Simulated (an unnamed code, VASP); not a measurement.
**B3O7: VASP beside the unnamed code**

INCAR

```
SYSTEM = B3O7
  PREC = Accurate
  ENCUT = 600
  EDIFF = 1E-6
  ISMEAR = 0
  SIGMA = 0.1
  LREAL = .FALSE.
  LASPH = .TRUE.
  NELM = 60
  ALGO = Normal
  ISIF = 3
  LWAVE = .FALSE.
  LCHARG = .FALSE.
  GGA = PE
  IBRION = 2
  NSW = 90
  EDIFFG = -0.04
```

KPOINTS

```
regular mesh
0
G
  6 6 4
  0 0 0
```

POSCAR

```
B3O7
1.0
    4.1269960100      0.0000000000      0.0000000000
   -2.0634980100      3.5740833900      0.0000000000
    0.0000000000      0.0000000000      6.5057239000
B O
3 7
Direct
    0.6666666700      0.3333333300      0.7249647000
    0.6666666700      0.3333333300      0.2750353000
    0.0000000000      0.0000000000      0.0000000000
    0.6666666700      0.3333333300      0.5000000000
    0.3333333300      0.1666666700      0.8624823500
    0.8333333300      0.1666666700      0.8624823500
    0.8333333300      0.6666666700      0.8624823500
    0.3333333300      0.1666666700      0.1375176500
    0.8333333300      0.1666666700      0.1375176500
    0.8333333300      0.6666666700      0.1375176500
```

Input for the unnamed code:

```yaml
crystal:
  lattice:
    - [4.12699601, 0.0, 0.0]
    - [-2.06349801, 3.57408339, 0.0]
    - [0.0, 0.0, 6.5057239]
  atoms:
    - { symbol: B, position: [0.66666667, 0.33333333, 0.7249647] }
    - { symbol: B, position: [0.66666667, 0.33333333, 0.2750353] }
    - { symbol: B, position: [0.0, 0.0, 0.0] }
    - { symbol: O, position: [0.66666667, 0.33333333, 0.5] }
    - { symbol: O, position: [0.33333333, 0.16666667, 0.86248235] }
    - { symbol: O, position: [0.83333333, 0.16666667, 0.86248235] }
    - { symbol: O, position: [0.83333333, 0.66666667, 0.86248235] }
    - { symbol: O, position: [0.33333333, 0.16666667, 0.13751765] }
    - { symbol: O, position: [0.83333333, 0.16666667, 0.13751765] }
    - { symbol: O, position: [0.83333333, 0.66666667, 0.13751765] }
basis:
  ecutwfc: 420
kpoints:
  mp_grid: { grid: [6, 6, 4] }
hamiltonian:
  xc: pbe
scf:
  occupations: { method: gaussian, width: 0.1 }
  lower_state_search: "off"
output:
  forces: true
  stress: true
  eigenvalues: true
relax:
  adjacent_minimum: "off"
  f_tol: 0.04
  max_steps: 70
  cell: { stress_tol: 0.4 }
```

Alike in both runs: task relaxation of cell and atoms; functional PBE; k mesh 6 × 6 × 4; occupations gaussian, width 0.1 eV; no spin polarisation.

```csv
,VASP,unnamed code
version,VASP 6.6.1,unnamed code
potentials or method,"VASP PAW PBE potentials, release 64 (B, O)","scalar-relativistic, plane waves, PAW"
plane-wave cutoff (eV),600,420
valence electrons in the cell,51,51
```

VASP gave:

```
gap on the k mesh at the Fermi level, each at its own relaxed structure (eV)  : none
relaxed volume (Å³/atom)                                                      : 11.05
relaxed length of the cell vector where the two differ most in proportion (Å) : 5.511
```

Which values does the unnamed code return?

gap on the k mesh at the Fermi level, each at its own relaxed structure (eV): none; relaxed volume (Å³/atom): 11.09; relaxed length of the cell vector where the two differ most in proportion (Å): 5.491.

A gap of «none» marks a metal or a gap that the smearing closes.

Noted on VASP's run: the volume moved by over 15 %.

Cost of the runs:

|  | VASP | unnamed code |
| --- | --- | --- |
| wall time | not given | 109 s |
| run on | 1 core | 1 thread |
| processor | AMD EPYC 9R45 (Zen 5) | Intel Xeon Platinum 8259CL (Skylake/Cascade Lake) |
| launch command | `mpirun -np 1 vasp_std > vasp.out` | `dft run input.yaml --threads 1 --pin off --max-ram 2560MiB --backend cpu --events-out ev --progress --plain --runs-dir out` |

Each time is that of a single run on a host shared with other jobs, which can slow it. The unnamed code's time covers its whole relaxation, of 17 steps. The unnamed code was a development build. These times show the scale of the cost.
